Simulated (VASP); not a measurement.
Input of a VASP 6.6.1 run:

The input INCAR:

```
SYSTEM = HgTe
  ALGO = Normal
  EDIFF = 1E-6
  ENCUT = 500
  GGA_COMPAT = .False.
  ISIF = 2
  ISMEAR = 0
  LASPH = .True.
  LCHARG = .True.
  LELF = .True.
  LREAL = .False.
  LVHAR = .True.
  LWAVE = .False.
  NBANDS = 36
  NELM = 120
  PREC = Accurate
  SIGMA = 0.01
```

Contents of KPOINTS:

```
k-points
0
Gamma
  3 3 2
  0 0 0
```

The input POSCAR:

```
HgTe
1.0
    4.6629260000      0.0000000000      0.0000000000
   -2.3314630000      4.0382120000      0.0000000000
    0.0000000000      0.0000000000     10.4080030000
Hg Te
3 3
Direct
    0.6883190000      0.6883190000      0.0000000000
    0.3116810000      0.0000000000      0.6666666667
    0.0000000000      0.3116810000      0.3333333333
    0.5137170000      0.5137170000      0.5000000000
    0.4862830000      0.0000000000      0.1666666667
    0.0000000000      0.4862830000      0.8333333333
```

Potentials or basis: VASP PAW LDA potentials, release 64 (Hg, Te).

Run with:

```sh
$ cat potpaw_LDA.64/Hg/POTCAR potpaw_LDA.64/Te/POTCAR > POTCAR
$ mpirun -np 1 vasp_std > vasp.out
```

Question: Predict the pressure.

Answer: -2.6 GPa.

Question: Predict the band gap on the k mesh.

Answer: 0.59 eV (least direct gap 0.76 eV).

Stress tensor (GPa, compression positive):
```
-2.24  0.00  0.00
 0.00 -2.24  0.00
 0.00  0.00 -3.44
```

Caveat: the k points lie up to 0.52 Å⁻¹ apart; spin-orbit coupling is left out, which moves the levels of the heavy elements. A k mesh can miss the band edges.

The LDA single point behind this (6 atoms in its input) took 71 s on one MPI rank of AMD EPYC (Zen 3). The host was shared with other jobs, which can slow a run.
